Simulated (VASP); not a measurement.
# ZnO (P1) in VASP: notebook

Runs on ZnO. Level: PBE. Tasks: single point.

All numbers are computed with VASP 6.6.1; they aren't measurements. Logs are shortened: lines on timing, memory, paths and dates and some standing lists are left out, and cuts for length are marked.

### Step 1. The cell of the first run

The typed cell holds 4 atoms: a = 3.249 Å, b = 3.249 Å, c = 5.206 Å, α = 90.00°, β = 90.00°, γ = 120.00°.

### Step 2. Single point, PBE

File INCAR:

```
PREC     = Accurate       # precision mode
ENCUT    = 520            # plane-wave cutoff, eV
EDIFF    = 1E-7           # SCF threshold, eV
ISMEAR   = 0              # smearing method
SIGMA    = 0.01           # smearing width, eV
LREAL    = F              # projectors in reciprocal space
LASPH    = T              # aspherical terms in the spheres
NELM     = 100            # most SCF steps
ALGO     = Normal         # electronic algorithm
ISIF     = 2              # what is computed and relaxed
LWAVE    = F              # write WAVECAR
LCHARG   = T              # write CHGCAR
GGA      = PE             # functional
LELF     = T              # ELF
LVHAR    = T            
NBANDS   = 26             # bands
```

File KPOINTS:

```
Automatic mesh
0
Gamma
  12 12 4
```

File POSCAR:

```
ZnO
1.0
    3.2493080000      0.0000000000      0.0000000000
   -1.6246540000      2.8139830000      0.0000000000
    0.0000000000      0.0000000000      5.2057090000
Zn O
2 2
Direct
    0.3333333333      0.6666666667      0.5000000000
    0.6358908830      0.3333333333      0.0000000000
    0.6666666667      0.3333333333      0.3790100000
    0.3333333333      0.6666666667      0.8790100000
```

Potentials or basis: VASP PAW PBE potentials, release 64 (Zn, O).

The run is started by

```console
$ cat potpaw_PBE.64/Zn/POTCAR potpaw_PBE.64/O/POTCAR > POTCAR
$ mpirun -np 1 vasp_std > vasp.out
```

OUTCAR:

```text
PREC = Accurate
   ENCUT = 520
   EDIFF = 1E-7
   ISMEAR = 0
   LREAL = F
   LASPH = T
   NELM = 100
   ISIF = 2
   GGA = PE

 ion  position               nearest neighbor table
   1  0.333  0.667  0.500-   4 1.97   3 1.98   3 1.98   3 1.98
   2  0.636  0.333  0.000-   4 1.90   3 1.98   4 1.98   4 2.06
   3  0.667  0.333  0.379-   2 1.98   1 1.98   1 1.98   1 1.98
   4  0.333  0.667  0.879-   2 1.90   1 1.97   2 1.98   2 2.06

  LATTYP: Found a hexagonal cell.
 ALAT       =     3.2493080000
 C/A-ratio  =     1.6020977390

  Lattice vectors:

 A1 = (   3.2493080000,   0.0000000000,   0.0000000000)
 A2 = (  -1.6246540000,   2.8139830000,   0.0000000000)
 A3 = (   0.0000000000,   0.0000000000,   5.2057090000)

Analysis of symmetry for initial positions (statically):
=====================================================================
 Subroutine PRICEL returns:
 Original cell was already a primitive cell.

 Routine SETGRP: Setting up the symmetry group for a
 hexagonal supercell.

 Subroutine GETGRP returns: Found  1 space group operations
 (whereof  1 operations were pure point group operations)
 out of a pool of 24 trial point group operations.

The static configuration has the point symmetry C_1 .

Analysis of symmetry for dynamics (positions and initial velocities):
=====================================================================
 Subroutine PRICEL returns:
 Original cell was already a primitive cell.

 Routine SETGRP: Setting up the symmetry group for a
 hexagonal supercell.

 Subroutine GETGRP returns: Found  1 space group operations
 (whereof  1 operations were pure point group operations)
 out of a pool of 24 trial point group operations.

The dynamic configuration has the point symmetry C_1 .

 Subroutine INISYM returns: Found  1 space group operations
 (whereof  1 operations are pure point group operations),
 and found     1 'primitive' translations

----------------------------------------------------------------------------------------

                                     Primitive cell

  volume of cell :      47.5984

  direct lattice vectors                    reciprocal lattice vectors
     3.249308000  0.000000000  0.000000000     0.307757836  0.177684087  0.000000000
    -1.624654000  2.813983000  0.000000000     0.000000000  0.355368174  0.000000000
     0.000000000  0.000000000  5.205709000     0.000000000  0.000000000  0.192096792

  length of vectors
     3.249308000  3.249307764  5.205709000     0.355368148  0.355368174  0.192096792

  position of ions in fractional coordinates (direct lattice)
     0.333333333  0.666666667  0.500000000
     0.635890883  0.333333333  0.000000000
     0.666666667  0.333333333  0.379010000
     0.333333333  0.666666667  0.879010000

  ion indices of the primitive-cell ions
   primitive index   ion index
                 1           1
                 2           2
                 3           3
                 4           4

----------------------------------------------------------------------------------------

 KPOINTS: Automatic mesh

Automatic generation of k-mesh.
 Grid dimensions read from file:
 generate k-points for:   12   12    4

 Generating k-lattice:

  Cartesian coordinates                     Fractional coordinates (reciprocal lattice)
     0.025646486  0.014807007  0.000000000     0.083333333  0.000000000  0.000000000
     0.000000000  0.029614014  0.000000000     0.000000000  0.083333333  0.000000000
     0.000000000  0.000000000  0.048024198     0.000000000  0.000000000  0.250000000

  Length of vectors
     0.029614012  0.029614014  0.048024198

  Shift w.r.t. Gamma in fractional coordinates (k-lattice)
     0.000000000  0.000000000  0.000000000

 Subroutine IBZKPT returns following result:
 ===========================================

 Found    292 irreducible k-points:

 Following reciprocal coordinates:
            Coordinates               Weight
  0.000000  0.000000  0.000000      1.000000
  0.083333  0.000000  0.000000      2.000000
  0.000000  0.083333  0.000000      2.000000
 -0.083333  0.083333  0.000000      2.000000
  0.166667  0.000000  0.000000      2.000000
  0.000000  0.166667  0.000000      2.000000
[... 16 lines left out ...]
  0.166667  0.083333  0.000000      2.000000
 -0.083333  0.250000  0.000000      2.000000
 [... further k-points ...]
   k-points           NKPTS =    292   k-points in BZ     NKDIM =    292   number of bands    NBANDS=     26
   number of dos      NEDOS =    301   number of ions     NIONS =      4
   total plane-waves  NPLWV =  23040
   dimension x,y,z NGX =    24 NGY =   24 NGZ =   40
   dimension x,y,z NGXF=    48 NGYF=   48 NGZF=   80
   ions per type =               2   2
   NGX,Y,Z   is equivalent  to a cutoff of  12.28, 12.28, 12.77 a.u.
   NGXF,Y,Z  is equivalent  to a cutoff of  24.56, 24.56, 25.55 a.u.
 SYSTEM =  unknown system
   PREC   = accura    normal or accurate (medium, high low for compatibility)
   ISTART =      0    job   : 0-new  1-cont  2-samecut
   ICHARG =      2    charge: 1-file 2-atom 10-const
   ISPIN  =      1    spin polarized calculation?
   LNONCOLLINEAR =      F non collinear calculations
   LSORBIT =      F    spin-orbit coupling
   LASPH  =      T    aspherical Exc in radial PAW
   ENCUT  =  520.0 eV  38.22 Ry    6.18 a.u.   6.04  6.04  9.68*2*pi/ulx,y,z
   NELM   =    100;   NELMIN=  2; NELMDL= -5     # of ELM steps
   EDIFF  = 0.1E-06   stopping-criterion for ELM
   LREAL  =      F    real-space projection
   EDIFFG = 0.1E-05   stopping-criterion for IOM
   NSW    =      0    number of steps for IOM
   IBRION =     -1    ionic relax: 0-MD 1-quasi-New 2-CG
   NFREE  =      0    steps in history (QN), initial steepest desc. (CG)
   ISIF   =      2    stress and relaxation
   ISYM   =      2    0-nonsym 1-usesym 2-fastsym
   POTIM  = 0.5000    time-step for ionic-motion
   TEBEG  =    0.0;   TEEND  =   0.0 temperature during run
   PSTRESS=    0.0 pullay stress
   NELECT =      36.0000    total number of electrons
   NUPDOWN=      -1.0000    fix difference up-down
   EMIN   =  10.00;   EMAX   =-10.00  energy-range for DOS
   EFERMI =   0.00;   METHOD = LEGACY
   ISMEAR =     0;   SIGMA  =   0.01  broadening in eV -4-tet -1-fermi 0-gaus
   EFERMI_NEDOS =   21; number of points for ismear=-14 and -15
   IALGO  =     38    algorithm
   IMIX   =      4    mixing-type and parameters
     AMIX     =   0.40;   BMIX     =  1.00
     AMIX_MAG =   1.60;   BMIX_MAG =  1.00
  volume/ion in A,a.u.               =      11.90        80.30
  Fermi-wavevector in a.u.,A,eV,Ry     =   1.491574  2.818667 30.270162  2.224794
  Thomas-Fermi vector in A             =   2.604212
   LORBIT       =      0    0 simple, 1 ext, 2 COOP (PROOUT), +10 PAW based schemes
   GGA     = PE    functional components
   LHFCALC =     F    Hartree Fock is set to
   AEXX    =    0.0000 exact exchange contribution
   IVDW    =     0    specifies the selected vdW correction
   LEPSILON=     F    determine dielectric tensor
   LRPA    =     F    only Hartree local field effects (RPA)
 non-spin polarized calculation
 Gauss-broadening in eV      SIGMA  =   0.01
  energy-cutoff  :      520.00
  volume of cell :       47.60
 maximum number of plane-waves:      1302
   NGX = 13   NGY = 13   NGZ = 19

 number of electron      36.0000003 magnetization

 Free energy of the ion-electron system (eV)
  ---------------------------------------------------
  ext. energy  EPLUGINS =         0.00000000
  ---------------------------------------------------
  free energy    TOTEN  =       -17.78306063 eV

  energy without entropy =      -17.78306063  energy(sigma->0) =      -17.78306063

 E-fermi :   1.2901     XC(G=0): -10.9113

 val. band max:        1.2138200497   @ k =   0.0000   0.0000   0.0000
 cond. band min:       2.0058375800   @ k =   0.0000   0.0000   0.0000
 fundamental gap:      0.7920175303
 Fermi energy:         1.2900908654

 k-point     1 :       0.0000    0.0000    0.0000
  band No.  band energies     occupation
      1     -16.8963      2.00000
      2     -16.1648      2.00000
      3      -4.6049      2.00000
      4      -4.4825      2.00000
      5      -4.4420      2.00000
      6      -4.4014      2.00000
[... 18 lines left out ...]
     25      15.3229      0.00000
     26      15.4641      0.00000

 k-point     2 :       0.0833    0.0000    0.0000
  band No.  band energies     occupation
      1     -16.8586      2.00000
      2     -16.1482      2.00000
      3      -4.5991      2.00000
      4      -4.4950      2.00000
      5      -4.4139      2.00000
      6      -4.3850      2.00000
[... 18 lines left out ...]
     25      15.4412      0.00000
     26      15.5500      0.00000

 k-point     3 :       0.0000    0.0833    0.0000
  band No.  band energies     occupation
      1     -16.8581      2.00000
      2     -16.1480      2.00000
      3      -4.6151      2.00000
      4      -4.4774      2.00000
      5      -4.3999      2.00000
      6      -4.3816      2.00000
[... 18 lines left out ...]
     25      15.4218      0.00000
     26      15.5009      0.00000

 k-point     4 :      -0.0833    0.0833    0.0000
  band No.  band energies     occupation
      1     -16.8577      2.00000
      2     -16.1479      2.00000
      3      -4.6260      2.00000
      4      -4.4566      2.00000
      5      -4.4130      2.00000
      6      -4.3882      2.00000
[... 18 lines left out ...]
     25      15.3653      0.00000
     26      15.4328      0.00000

 k-point     5 :       0.1667    0.0000    0.0000
  band No.  band energies     occupation
      1     -16.7526      2.00000
      2     -16.1043      2.00000
      3      -4.6441      2.00000
      4      -4.4905      2.00000
      5      -4.3981      2.00000
      6      -4.3158      2.00000
[... 18 lines left out ...]
     25      15.3806      0.00000
     26      15.6407      0.00000

 k-point     6 :       0.0000    0.1667    0.0000
  band No.  band energies     occupation
      1     -16.7507      2.00000
      2     -16.1035      2.00000
      3      -4.6818      2.00000
      4      -4.4496      2.00000
      5      -4.3508      2.00000
      6      -4.3165      2.00000
[... 427 lines left out ...]
 k-point    21 :      -0.0833    0.1667    0.0000
  band No.  band energies     occupation
      1     -16.7840      2.00000
      2     -16.1170      2.00000
      3      -4.6766      2.00000
      4      -4.4259      2.00000
      5      -4.3798      2.00000
      6      -4.3232      2.00000
[... 18 lines left out ...]
     25      15.0595      0.00000
     26      15.8514      0.00000

 k-point    22 :      -0.1667    0.0833    0.0000
  band No.  band energies     occupation
      1     -16.7854      2.00000
      2     -16.1176      2.00000
      3      -4.6486      2.00000
      4      -4.4610      2.00000
      5      -4.3831      2.00000
      6      -4.3632      2.00000
[... 18 lines left out ...]
     25      15.0953      0.00000
     26      15.8554      0.00000

 k-point    23 :       0.1667    0.0833    0.0000
  band No.  band energies     occupation
      1     -16.6565      2.00000
      2     -16.0680      2.00000
      3      -4.6514      2.00000
      4      -4.5195      2.00000
      5      -4.3841      2.00000
      6      -4.2875      2.00000
[... 18 lines left out ...]
     25      14.7431      0.00000
     26      16.0142      0.00000

 k-point    24 :      -0.0833    0.2500    0.0000
  band No.  band energies     occupation
      1     -16.6514      2.00000
      2     -16.0667      2.00000
      3      -4.7409      2.00000
      4      -4.4416      2.00000
      5      -4.3358      2.00000
      6      -4.2341      2.00000
[... 18 lines left out ...]
     25      14.5225      0.00000
     26      16.0760      0.00000

 [... further k-points ...]
[... 5 lines left out ...]
  --------------------------------------------------------------------------------------
  -------------------------------------------------------------------------------------
  Total        1.8568399      1.6942688      2.1495284     -0.7685109     -0.1179176      0.4946299
  in kB       62.5018414     57.0296424     72.3538325    -25.8683278     -3.9691457     16.6494036
  external PRESSURE =      63.9617721 kB  Pullay stress =       0.0000000 kB

 VOLUME and BASIS-vectors are now :
 -----------------------------------------------------------------------------
  energy-cutoff  :      520.00
  volume of cell :       47.60
      direct lattice vectors                 reciprocal lattice vectors
     3.249308000  0.000000000  0.000000000     0.307757836  0.177684087  0.000000000
    -1.624654000  2.813983000  0.000000000     0.000000000  0.355368174  0.000000000
     0.000000000  0.000000000  5.205709000     0.000000000  0.000000000  0.192096792

 POSITION                                       TOTAL-FORCE (eV/Angst)
 -----------------------------------------------------------------------------------
     -0.00000      1.87599      2.60285        -0.032155      0.004132     -0.074782
      1.52465      0.93799      0.00000         0.793379     -0.166697      0.037427
      1.62465      0.93799      1.97302         0.006523     -0.006752      0.053682
     -0.00000      1.87599      4.57587        -0.767747      0.169317     -0.016327
 -----------------------------------------------------------------------------------
    total drift:                                0.000273      0.000100     -0.000088

  FREE ENERGIE OF THE ION-ELECTRON SYSTEM (eV)
  ---------------------------------------------------
  free  energy   TOTEN  =       -17.7830606346 eV

  energy  without entropy=      -17.7830606346  energy(sigma->0) =      -17.78306063
```

Wall time 8.1 min (1 thread of Oxide Virtual Turin-like, shared host); peak memory 0.36 GiB.

Results:

| Item | Value |
| --- | --- |
| Free energy | -17.7831 eV |
| Pressure | 6.4 GPa |
| Largest force | 0.812 eV/Å |
| Band gap on the k mesh | 0.79 eV |

Forces in eV/Å, atoms in the order of the input:
```
Zn  -0.032  0.004 -0.075
Zn   0.793 -0.167  0.037
O    0.007 -0.007  0.054
O   -0.768  0.169 -0.016
```

Levels at points of the mesh, in eV from the valence-band top:
```
           k point  band 16  band 17  band 18  band 19  band 20  band 21
(0.00, 0.00, 0.00)    -0.09    -0.03     0.00     0.79     5.20     8.24
(0.50, 0.00, 0.00)    -2.25    -1.19    -0.77     5.72     6.77     7.60
(0.00, 0.50, 0.00)    -2.27    -1.30    -0.82     5.76     6.82     7.60
(0.50, 0.50, 0.00)    -2.34    -1.41    -0.89     5.79     6.91     7.60
(0.00, 0.00, 0.50)    -0.45    -0.38    -0.33     3.45     3.46    10.09
(0.50, 0.00, 0.50)    -1.43    -1.40    -1.22     5.62     5.73     8.36
(0.00, 0.50, 0.50)    -1.53    -1.38    -1.30     5.69     5.70     8.40
(0.50, 0.50, 0.50)    -1.52    -1.47    -1.32     5.68     5.79     8.40
```

Caveat: the cell stands under pressure; semilocal functionals underestimate gaps, and a narrow one can read as zero. Expect the measured gap to be larger: semilocal functionals such as PBE lack the derivative discontinuity.

### Step 3. Single point, PBE

File INCAR:

```
SYSTEM = ZnO
PREC = Accurate
ENCUT = 520
EDIFF = 1E-6
ISMEAR = 0
SIGMA = 0.01
LREAL = .False.
LASPH = .True.
NELM = 60
ALGO = Normal
ISIF = 2
LWAVE = .False.
LCHARG = .False.
GGA = PE
NBANDS = 26
```

File KPOINTS:

```
Automatic mesh
0
Gamma
  12 12 4
  0 0 0
```

POSCAR: that of step 2 with these lines changed.

```diff
@@ -9,3 +9,3 @@
     0.3333333333      0.6666666667      0.5000000000
-    0.6358908830      0.3333333333      0.0000000000
+    0.6974424503      0.3333333333      0.0000000000
     0.6666666667      0.3333333333      0.3790100000
```

Potentials or basis: VASP PAW PBE potentials, release 64 (Zn, O).

The run is started by

```console
$ cat potpaw_PBE.64/Zn/POTCAR potpaw_PBE.64/O/POTCAR > POTCAR
$ mpirun -np 1 vasp_std > vasp.out
```

Wall time 8.6 min (1 thread of Oxide Virtual Turin-like, shared host); peak memory 0.36 GiB.

The run converged. Its results:

| Quantity | Value |
| --- | --- |
| Free energy | -17.7831 eV |
| Pressure | 6.4 GPa |
| Largest force | 0.812 eV/Å |
| Band gap on the k mesh | 0.79 eV |

Forces in eV/Å, atoms in the order of the input:
```
Zn   0.032  0.004 -0.075
Zn  -0.793 -0.167  0.037
O   -0.007 -0.007  0.054
O    0.768  0.169 -0.016
```

Stress tensor (GPa, compression positive):
```
 6.28  2.59 -1.66
 2.59  5.73 -0.40
-1.66 -0.40  7.27
```

Levels at points of the mesh, in eV from the valence-band top:
```tsv
k point	band 15	band 16	band 17	band 18	band 19	band 20	band 21	band 22
(0.00, 0.00, 0.00)	-0.75	-0.09	-0.03	0.00	0.79	5.20	8.24	12.66
(0.50, 0.00, 0.00)	-2.74	-2.34	-1.41	-0.89	5.79	6.91	7.60	8.44
(0.00, 0.50, 0.00)	-2.85	-2.27	-1.30	-0.82	5.76	6.82	7.60	8.44
(0.50, 0.50, 0.00)	-2.91	-2.25	-1.19	-0.77	5.72	6.77	7.60	8.47
(0.00, 0.00, 0.50)	-0.50	-0.45	-0.38	-0.33	3.45	3.46	10.09	10.11
(0.50, 0.00, 0.50)	-1.65	-1.52	-1.47	-1.32	5.68	5.79	8.40	8.44
(0.00, 0.50, 0.50)	-1.55	-1.53	-1.38	-1.30	5.69	5.70	8.40	8.41
(0.50, 0.50, 0.50)	-1.53	-1.43	-1.40	-1.22	5.62	5.73	8.37	8.42
```

Caveat: the cell stands under pressure; semilocal functionals underestimate gaps, and a narrow one can read as zero. PBE gaps usually lie below the measured ones, often by a third to a half.
